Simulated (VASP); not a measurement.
# Al16SeN15 (a cell with a defect) in VASP: a series of runs

The runs below take Al16SeN15 (a cell with a defect) through single point, relaxation of the atoms, with PBE.

Everything below comes from runs of VASP 6.6.1. Logs are shortened: lines on timing, memory, paths and dates and some standing lists are left out, and cuts for length are marked.

## (1) The cell of the first run

The cell holds a defect, 32 atoms: a = 6.260 Å, b = 6.260 Å, c = 10.035 Å, α = 90.00°, β = 90.00°, γ = 120.00°.

## (2) Single point, PBE

Input file INCAR:

```
  ALGO = Normal
  EDIFF = 1E-6
  ENCUT = 520
  GGA = PE
  GGA_COMPAT = F
  ISIF = 2
  ISMEAR = -1
  LASPH = T
  LCHARG = F
  LREAL = Auto
  LWAVE = F
  NBANDS = 86
  NELECT = 130.0
  NELM = 120
  PREC = Accurate
  SIGMA = 0.01
```

Input file KPOINTS:

```
Automatic mesh
0
Gamma
  2 2 2
  0.5 0.5 0.5
```

Input file POSCAR:

```
Al16SeN15
1.0
    6.2595139128      0.0000000578      0.0000000000
   -3.1297570064      5.4208980350      0.0000000000
    0.0000000000      0.0000000000     10.0348065929
Al N Se
16 15 1
Direct
    0.3342932634      0.1683260848      0.2482496697
    0.1682426105      0.3335684259      0.4944258709
    0.3319645356      0.1701297563      0.7538995869
    0.1666992465      0.3347043089      1.0004762606
    0.3354233486      0.6659999479      0.2471163247
    0.2437321014      0.8710896145      0.5199430431
    0.3335709935      0.6680291781      0.7527519725
    0.1734901094      0.8378763702      0.9949820220
    0.8361235505      0.1665492680      0.2469116424
    0.6313626807      0.2583286446      0.5199488706
    0.8333943877      0.1679830432      0.7525790965
    0.6641804898      0.3285904636      0.9948839714
    0.8359653041      0.6667881346      0.2137722624
    0.6303325754      0.8714389040      0.5192394394
    0.8340517147      0.6682029698      0.7587635308
    0.6649201662      0.8369110918      0.9948074283
    0.3287411884      0.1744985007      0.4328199476
    0.1691316980      0.3329965384      0.1850637041
    0.3306104422      0.1713329653      0.9410215418
    0.1671438402      0.3342776778      0.6885077424
    0.3281165231      0.6540682781      0.4300429235
    0.1781306283      0.8372681366      0.1816928456
    0.3310245029      0.6650969823      0.9400204159
    0.1622529739      0.8327388843      0.7083567475
    0.8476748021      0.1729045938      0.4298356296
    0.6655658308      0.3248168321      0.1816175022
    0.8361881997      0.1704917847      0.9398580743
    0.6696668173      0.3401257730      0.7082012565
    0.6662151087      0.8355502870      0.1812770392
    0.8333849022      0.6686466159      0.9496253949
    0.6708119554      0.8302446972      0.7061460096
    0.8348902482      0.6674726260      0.4448989298
```

Potentials or basis: VASP PAW PBE potentials, release 64 (Al, N, Se).

Command:

```bash
$ cat potpaw_PBE.64/Al/POTCAR potpaw_PBE.64/N/POTCAR potpaw_PBE.64/Se/POTCAR > POTCAR
$ mpirun -np 1 vasp_std > vasp.out
```

OUTCAR:

```text
EDIFF = 1E-6
   ENCUT = 520
   GGA = PE
   ISIF = 2
   ISMEAR = -1
   LASPH = T
   LREAL = Auto
   NELECT = 130.0
   NELM = 120
   PREC = Accurate

 ion  position               nearest neighbor table
   1  0.334  0.168  0.248-  17 1.85  18 1.90  22 1.92  26 1.92   2 3.05   4 3.08  12 3.11   8 3.11
                             5 3.11   9 3.11   9 3.15   5 3.15  13 3.15  13 3.15  10 3.19   6 3.19
   2  0.168  0.334  0.494-  17 1.84  21 1.85  25 1.85  20 1.95   1 3.05   5 3.07   9 3.07   3 3.15
                            10 3.16  11 3.16   7 3.16   6 3.17  14 3.17  14 3.17   6 3.17  10 3.17
   3  0.332  0.170  0.754-  19 1.88  24 1.89  28 1.89  20 1.90   6 2.88  10 2.88  12 3.02   8 3.02
                             4 3.05   7 3.11  11 3.11  15 3.13  15 3.13  11 3.15   7 3.15   2 3.15
   4  0.167  0.335  0.000-  18 1.85  19 1.87  23 1.89  27 1.89   3 3.05   9 3.05   5 3.06   7 3.07
                            11 3.07   1 3.08  12 3.13  16 3.13   8 3.13  16 3.13   8 3.13  12 3.13
   5  0.335  0.666  0.247-  21 1.84  22 1.90  18 1.91  29 1.91   4 3.06   2 3.07  16 3.10   8 3.11
                             1 3.11   9 3.13   9 3.13  13 3.15   1 3.15  13 3.15  14 3.19   6 3.20
   6  0.244  0.871  0.520-  17 1.91  21 1.91  24 1.94  32 2.34  14 2.42  10 2.43   7 2.85   3 2.88
                             2 3.17   2 3.17   1 3.19   5 3.20  15 3.27
   7  0.334  0.668  0.753-  24 1.88  23 1.88  31 1.89  20 1.92   6 2.85  14 2.86   8 3.02  16 3.02
                             4 3.07   3 3.11  15 3.13  11 3.13  11 3.13  15 3.13   3 3.15   2 3.16
   8  0.173  0.838  0.995-  22 1.87  23 1.87  19 1.89  30 1.90  13 2.86  15 3.00   3 3.02   7 3.02
                            12 3.07  16 3.08   1 3.11   5 3.11   4 3.13   4 3.13  16 3.18  12 3.19
   9  0.836  0.167  0.247-  25 1.84  26 1.90  18 1.91  29 1.91   4 3.05   2 3.07  16 3.10  12 3.11
                             1 3.11   5 3.13   5 3.13  13 3.15   1 3.15  13 3.15  14 3.19  10 3.20
  10  0.631  0.258  0.520-  17 1.91  25 1.91  28 1.94  32 2.34  14 2.42   6 2.43  11 2.84   3 2.88
                             2 3.16   2 3.17   1 3.19   9 3.20  15 3.27
  11  0.833  0.168  0.753-  28 1.87  27 1.88  31 1.89  20 1.92  10 2.84  14 2.86  12 3.02  16 3.02
                             4 3.07   3 3.11   7 3.13  15 3.13   7 3.13  15 3.13   3 3.15   2 3.16
[... 9 lines left out ...]
                             8 3.08  12 3.08   9 3.10   5 3.10   4 3.13   4 3.13  12 3.18   8 3.18
  17  0.329  0.174  0.433-   2 1.84   1 1.85  10 1.91   6 1.91
  18  0.169  0.333  0.185-   4 1.85   1 1.90   9 1.91   5 1.91
  19  0.331  0.171  0.941-   4 1.87   3 1.88   8 1.89  12 1.89
  20  0.167  0.334  0.689-   3 1.90  11 1.92   7 1.92   2 1.95
  21  0.328  0.654  0.430-   5 1.84   2 1.85   6 1.91  14 1.91
  22  0.178  0.837  0.182-   8 1.87  13 1.88   5 1.90   1 1.92
[... 8 lines left out ...]
  31  0.671  0.830  0.706-  15 1.84   7 1.89  11 1.89  14 1.93
  32  0.835  0.667  0.445-  13 2.32  14 2.34   6 2.34  10 2.34

  LATTYP: Found a hexagonal cell.
 ALAT       =     6.2595139128
 C/A-ratio  =     1.6031287306

  Lattice vectors:

 A1 = (   6.2595139128,   0.0000000578,   0.0000000000)
 A2 = (  -3.1297570064,   5.4208980350,   0.0000000000)
 A3 = (   0.0000000000,   0.0000000000,  10.0348065929)

Analysis of symmetry for initial positions (statically):
=====================================================================
 Subroutine PRICEL returns:
 Original cell was already a primitive cell.

 Routine SETGRP: Setting up the symmetry group for a
 hexagonal supercell.

 Subroutine GETGRP returns: Found  1 space group operations
 (whereof  1 operations were pure point group operations)
 out of a pool of 24 trial point group operations.

The static configuration has the point symmetry C_1 .

Analysis of symmetry for dynamics (positions and initial velocities):
=====================================================================
 Subroutine PRICEL returns:
 Original cell was already a primitive cell.

 Routine SETGRP: Setting up the symmetry group for a
 hexagonal supercell.

 Subroutine GETGRP returns: Found  1 space group operations
 (whereof  1 operations were pure point group operations)
 out of a pool of 24 trial point group operations.

The dynamic configuration has the point symmetry C_1 .

 Subroutine INISYM returns: Found  1 space group operations
 (whereof  1 operations are pure point group operations),
 and found     1 'primitive' translations

----------------------------------------------------------------------------------------

                                     Primitive cell

  volume of cell :     340.5029

  direct lattice vectors                    reciprocal lattice vectors
     6.259513913  0.000000058  0.000000000     0.159756813  0.092235641  0.000000000
    -3.129757006  5.420898035  0.000000000    -0.000000002  0.184471279  0.000000000
     0.000000000  0.000000000 10.034806593     0.000000000  0.000000000  0.099653141

  length of vectors
     6.259513913  6.259513913 10.034806593     0.184471279  0.184471279  0.099653141

  position of ions in fractional coordinates (direct lattice)
     0.334293263  0.168326085  0.248249670
     0.168242611  0.333568426  0.494425871
     0.331964536  0.170129756  0.753899587
     0.166699247  0.334704309  0.000476261
     0.335423349  0.665999948  0.247116325
     0.243732101  0.871089615  0.519943043
[... 24 lines left out ...]
     0.670811955  0.830244697  0.706146010
     0.834890248  0.667472626  0.444898930

  ion indices of the primitive-cell ions
   primitive index   ion index
                 1           1
                 2           2
                 3           3
                 4           4
                 5           5
                 6           6
[... 24 lines left out ...]
                31          31
                32          32

----------------------------------------------------------------------------------------

 KPOINTS: Automatic mesh

Automatic generation of k-mesh.
 Grid dimensions read from file:
 generate k-points for:    2    2    2

 Generating k-lattice:

  Cartesian coordinates                     Fractional coordinates (reciprocal lattice)
     0.079878407  0.046117821  0.000000000     0.500000000 -0.000000000  0.000000000
    -0.000000001  0.092235640  0.000000000     0.000000000  0.500000000  0.000000000
     0.000000000  0.000000000  0.049826571     0.000000000  0.000000000  0.500000000

  Length of vectors
     0.092235640  0.092235640  0.049826571

  Shift w.r.t. Gamma in fractional coordinates (k-lattice)
     0.500000000  0.500000000  0.500000000

 Subroutine IBZKPT returns following result:
 ===========================================

 Found     12 irreducible k-points:

 Following reciprocal coordinates:
            Coordinates               Weight
  0.250000  0.250000  0.250000      2.000000
 -0.250000  0.500000  0.250000      2.000000
  0.500000  0.250000  0.250000      2.000000
 -0.250000 -0.250000  0.250000      2.000000
  0.250000  0.500000  0.250000      2.000000
  0.500000 -0.250000  0.250000      2.000000
 -0.250000  0.250000  0.250000      2.000000
 -0.250000  0.000000  0.250000      2.000000
  0.000000 -0.250000  0.250000      2.000000
  0.250000 -0.250000  0.250000      2.000000
  0.250000  0.000000  0.250000      2.000000
  0.000000  0.250000  0.250000      2.000000
   k-points           NKPTS =     12   k-points in BZ     NKDIM =     12   number of bands    NBANDS=     86
   number of dos      NEDOS =    301   number of ions     NIONS =     32
   total plane-waves  NPLWV = 184320
   dimension x,y,z NGX =    48 NGY =   48 NGZ =   80
   dimension x,y,z NGXF=    96 NGYF=   96 NGZF=  160
   ions per type =              16  15   1
   NGX,Y,Z   is equivalent  to a cutoff of  12.75, 12.75, 13.25 a.u.
   NGXF,Y,Z  is equivalent  to a cutoff of  25.50, 25.50, 26.51 a.u.
 SYSTEM =  unknown system
   PREC   = accura    normal or accurate (medium, high low for compatibility)
   ISTART =      0    job   : 0-new  1-cont  2-samecut
   ICHARG =      2    charge: 1-file 2-atom 10-const
   ISPIN  =      1    spin polarized calculation?
   LNONCOLLINEAR =      F non collinear calculations
   LSORBIT =      F    spin-orbit coupling
   LASPH  =      T    aspherical Exc in radial PAW
   ENCUT  =  520.0 eV  38.22 Ry    6.18 a.u.  11.64 11.64 18.66*2*pi/ulx,y,z
   NELM   =    120;   NELMIN=  2; NELMDL= -5     # of ELM steps
   EDIFF  = 0.1E-05   stopping-criterion for ELM
   LREAL  =      T    real-space projection
   EDIFFG = 0.1E-04   stopping-criterion for IOM
   NSW    =      0    number of steps for IOM
[... 5 lines left out ...]
   TEBEG  =    0.0;   TEEND  =   0.0 temperature during run
   PSTRESS=    0.0 pullay stress
   NELECT =     130.0000    total number of electrons
   NUPDOWN=      -1.0000    fix difference up-down
   EMIN   =  10.00;   EMAX   =-10.00  energy-range for DOS
   EFERMI =   0.00;   METHOD = LEGACY
   ISMEAR =    -1;   SIGMA  =   0.01  broadening in eV -4-tet -1-fermi 0-gaus
   EFERMI_NEDOS =   21; number of points for ismear=-14 and -15
   IALGO  =     38    algorithm
   IMIX   =      4    mixing-type and parameters
     AMIX     =   0.40;   BMIX     =  1.00
     AMIX_MAG =   1.60;   BMIX_MAG =  1.00
  volume/ion in A,a.u.               =      10.64        71.81
  Fermi-wavevector in a.u.,A,eV,Ry     =   1.187633  2.244301 19.190645  1.410473
  Thomas-Fermi vector in A             =   2.323780
   LORBIT       =      0    0 simple, 1 ext, 2 COOP (PROOUT), +10 PAW based schemes
   GGA     = PE    functional components
   LHFCALC =     F    Hartree Fock is set to
   AEXX    =    0.0000 exact exchange contribution
   IVDW    =     0    specifies the selected vdW correction
   LEPSILON=     F    determine dielectric tensor
   LRPA    =     F    only Hartree local field effects (RPA)
 non-spin polarized calculation
  energy-cutoff  :      520.00
  volume of cell :      340.50
 maximum number of plane-waves:      9165
 NGX is ok and might be reduce to    48

 number of electron     129.9999999 magnetization

 Free energy of the ion-electron system (eV)
  ---------------------------------------------------
  ext. energy  EPLUGINS =         0.00000000
  ---------------------------------------------------
  free energy    TOTEN  =      -217.86996750 eV

  energy without entropy =     -217.86996750  energy(sigma->0) =     -217.86996750

 E-fermi :   9.9133     XC(G=0): -10.9940

 val. band max:        9.6518467414   @ k =  -0.2500   0.5000   0.2500
 cond. band min:      11.1593683096   @ k =   0.2500   0.0000   0.2500
 fundamental gap:      1.5075215682
 Fermi energy:         9.9133472695

 k-point     1 :       0.2500    0.2500    0.2500
  band No.  band energies     occupation
      1      -8.4959      2.00000
      2      -7.8926      2.00000
      3      -7.8507      2.00000
      4      -7.8270      2.00000
      5      -7.3173      2.00000
      6      -7.2816      2.00000
[... 949 lines left out ...]
     76      12.6820      0.00000
     77      12.7610      0.00000
 [bands above 77 left out]

------------------------ aborting loop because EDIFF is reached ----------------------------------------

  FORCE on cell =-STRESS in cart. coord.  units (eV):
  Direction    XX          YY          ZZ          XY          YZ          ZX
  --------------------------------------------------------------------------------------
  -------------------------------------------------------------------------------------
  Total       34.6231563     32.8147536     39.6658823     -1.6610311      0.0033189     -0.1029679
  in kB      162.9132405    154.4041163    186.6409109     -7.8156928      0.0156167     -0.4844977
  external PRESSURE =     167.9860892 kB  Pullay stress =       0.0000000 kB

 VOLUME and BASIS-vectors are now :
 -----------------------------------------------------------------------------
  energy-cutoff  :      520.00
  volume of cell :      340.50
      direct lattice vectors                 reciprocal lattice vectors
     6.259513913  0.000000058  0.000000000     0.159756813  0.092235641  0.000000000
    -3.129757006  5.420898035  0.000000000    -0.000000002  0.184471279  0.000000000
     0.000000000  0.000000000 10.034806593     0.000000000  0.000000000  0.099653141

 POSITION                                       TOTAL-FORCE (eV/Angst)
 -----------------------------------------------------------------------------------
      1.56569      0.91248      2.49114         0.085213     -0.035830     -0.056532
      0.00913      1.80824      4.96147        -0.146560      0.076744     -0.208244
      1.54547      0.92226      7.56524         0.142323     -0.067398     -0.093653
     -0.00409      1.81440      0.00478        -0.106660      0.072490     -0.103798
      0.01517      3.61032      2.47976         0.046446     -0.151432     -0.129014
     -1.20065      4.72209      5.21753        -0.096633      0.002968     -0.094601
[... 24 lines left out ...]
      1.60049      4.50067      7.08604        -0.143139      0.111502      0.243048
      3.13698      3.61830      4.46447         0.066201     -0.048983      0.204167
 -----------------------------------------------------------------------------------
    total drift:                                0.008757      0.015079     -0.001902

  FREE ENERGIE OF THE ION-ELECTRON SYSTEM (eV)
  ---------------------------------------------------
  free  energy   TOTEN  =      -217.8699674963 eV

  energy  without entropy=     -217.8699674963  energy(sigma->0) =     -217.86996750
```

Run time: 18 min. Hardware: 1 thread of Intel Xeon 8259CL, shared host; peak memory 0.56 GiB.

What came out:

```
Free energy   : -217.8700 eV
Largest force : 0.362 eV/Å
```

Forces in eV/Å, atoms in the order of the input:
```
Al   0.085 -0.036 -0.057
Al  -0.147  0.077 -0.208
Al   0.142 -0.067 -0.094
Al  -0.107  0.072 -0.104
Al   0.046 -0.151 -0.129
Al  -0.097  0.003 -0.095
Al   0.095 -0.092 -0.046
Al  -0.119  0.053 -0.085
Al   0.140  0.039 -0.118
Al  -0.039  0.096 -0.107
Al   0.133 -0.050 -0.043
Al  -0.121  0.084 -0.067
Al   0.160 -0.101 -0.178
Al   0.045 -0.044 -0.156
Al   0.094 -0.056 -0.061
Al  -0.134  0.055 -0.092
N    0.052 -0.060 -0.063
N   -0.109  0.058 -0.016
N    0.183 -0.103 -0.022
N   -0.169  0.103  0.030
N    0.013 -0.061  0.343
N   -0.229  0.060  0.087
N    0.204 -0.072  0.076
N   -0.033  0.051 -0.043
N    0.064  0.064  0.350
N   -0.168  0.128  0.091
N    0.194 -0.132  0.088
N   -0.087 -0.015 -0.023
N   -0.180  0.120  0.106
N    0.164 -0.086  0.189
N   -0.143  0.112  0.243
Se   0.066 -0.049  0.204
```

Levels at points of the mesh, in eV from the Fermi level:
| k point | band 63 | band 64 | band 65 | band 66 | band 67 | band 68 |
| --- | --- | --- | --- | --- | --- | --- |
| (0.25, 0.25, 0.25) | -3.75 | -3.35 | -0.27 | 1.82 | 2.02 | 2.36 |

Caveat: the k points lie up to 0.58 Å⁻¹ apart; the cell carries a net charge on a neutralising background, which shifts energy and pressure; the cell is charged against a uniform background, so pressure and absolute levels hang on convention.

## (3) Single point, PBE

Input file INCAR:

```
SYSTEM = Al16SeN15
PREC = Accurate
ENCUT = 520
EDIFF = 1E-6
ISMEAR = -1
SIGMA = 0.01
LREAL = Auto
LASPH = .TRUE.
NELM = 120
ALGO = Normal
ISIF = 2
LWAVE = .FALSE.
LCHARG = .FALSE.
GGA = PE
NELECT = 128.0
NBANDS = 86
GGA_COMPAT = .FALSE.
```

KPOINTS is that of step 2.

Input file POSCAR:

```
Al16SeN15
1.0
    6.2595139128      0.0000000578      0.0000000000
   -3.1297570064      5.4208980350      0.0000000000
    0.0000000000      0.0000000000     10.0348065929
Al N Se
16 15 1
Direct
    0.3361374859      0.1654054652      0.2496608152
    0.1676923904      0.3335934745      0.5016314104
    0.3317574177      0.1696301555      0.7564973996
    0.1677953601      0.3335329954      1.0063405061
    0.3359406654      0.6690377757      0.2501717262
    0.2072754739      0.8542381457      0.5160138306
    0.3316292634      0.6599462716      0.7560695914
    0.1786514879      0.8389269609      0.9954770087
    0.8322828630      0.1654129515      0.2501384516
    0.6473313346      0.2943132060      0.5159487300
    0.8413389766      0.1696014789      0.7561131579
    0.6625289480      0.3228392375      0.9954710986
    0.8351767727      0.6662821989      0.1934627944
    0.6474964403      0.8537578604      0.5164221357
    0.8347335675      0.6666338767      0.7560261701
    0.6623915735      0.8389164312      0.9958725094
    0.3340214474      0.1674825156      0.4417948864
    0.1691651007      0.3323535193      0.1955093720
    0.3308370973      0.1703969983      0.9415223969
    0.1693647372      0.3319066084      0.6903478035
    0.3334569655      0.6696656162      0.4429908547
    0.1793110070      0.8371356361      0.1825105390
    0.3304997838      0.6622840094      0.9409658946
    0.1726508585      0.8340481677      0.6998343634
    0.8316049092      0.1677680220      0.4429665086
    0.6645686038      0.3223923238      0.1825048520
    0.8388145522      0.1705627315      0.9410000570
    0.6673666042      0.3287156217      0.6998265508
    0.6644461322      0.8368934886      0.1833849068
    0.8331610256      0.6681140569      0.9484110427
    0.6679253469      0.8335371036      0.6996091163
    0.8335269667      0.6681356020      0.4245524150
```

Potentials or basis: VASP PAW PBE potentials, release 64 (Al, N, Se).

Command:

```bash
$ cat potpaw_PBE.64/Al/POTCAR potpaw_PBE.64/N/POTCAR potpaw_PBE.64/Se/POTCAR > POTCAR
$ mpirun -np 1 vasp_std > vasp.out
```

Wall time 20 min (1 thread of Intel Xeon 8259CL, shared host); peak memory 0.56 GiB.

Results (log left out):

```yaml
Free_energy: -237.4506 eV
Largest_force: 0.375 eV/Å
```

Forces in eV/Å, atoms in the order of the input:
```
Al   0.132 -0.074 -0.115
Al  -0.114  0.066 -0.097
Al   0.103 -0.058 -0.085
Al  -0.121  0.064 -0.152
Al   0.113 -0.033 -0.075
Al  -0.088  0.083 -0.103
Al   0.113 -0.055 -0.095
Al  -0.111  0.062 -0.088
Al   0.096 -0.081 -0.074
Al  -0.114  0.030 -0.099
Al   0.102 -0.059 -0.101
Al  -0.117  0.049 -0.088
Al   0.150 -0.072 -0.054
Al  -0.129  0.078 -0.169
Al   0.133 -0.078 -0.096
Al  -0.138  0.066 -0.085
N    0.225 -0.129  0.271
N   -0.171  0.089  0.190
N    0.172 -0.086  0.046
N   -0.166  0.098  0.075
N    0.213 -0.044  0.110
N   -0.218  0.061  0.068
N    0.206 -0.059  0.108
N   -0.176  0.082  0.114
N    0.146 -0.154  0.107
N   -0.173  0.136  0.071
N    0.163 -0.125  0.108
N   -0.161  0.114  0.111
N   -0.175  0.103 -0.011
N    0.194 -0.103  0.172
N   -0.181  0.091  0.161
Se   0.091 -0.062 -0.124
```

Levels at points of the mesh, in eV from the Fermi level:
```csv
k point,band 62,band 63,band 64,band 65,band 66,band 67
"(0.25, 0.25, 0.25)",-0.80,-0.65,-0.42,3.99,5.15,5.64
```

Caveat: the k points lie up to 0.58 Å⁻¹ apart; the cell carries a net charge on a neutralising background, which shifts energy and pressure; the cell is charged against a uniform background, so pressure and absolute levels hang on convention.

(Continued in part 2 of 2.)
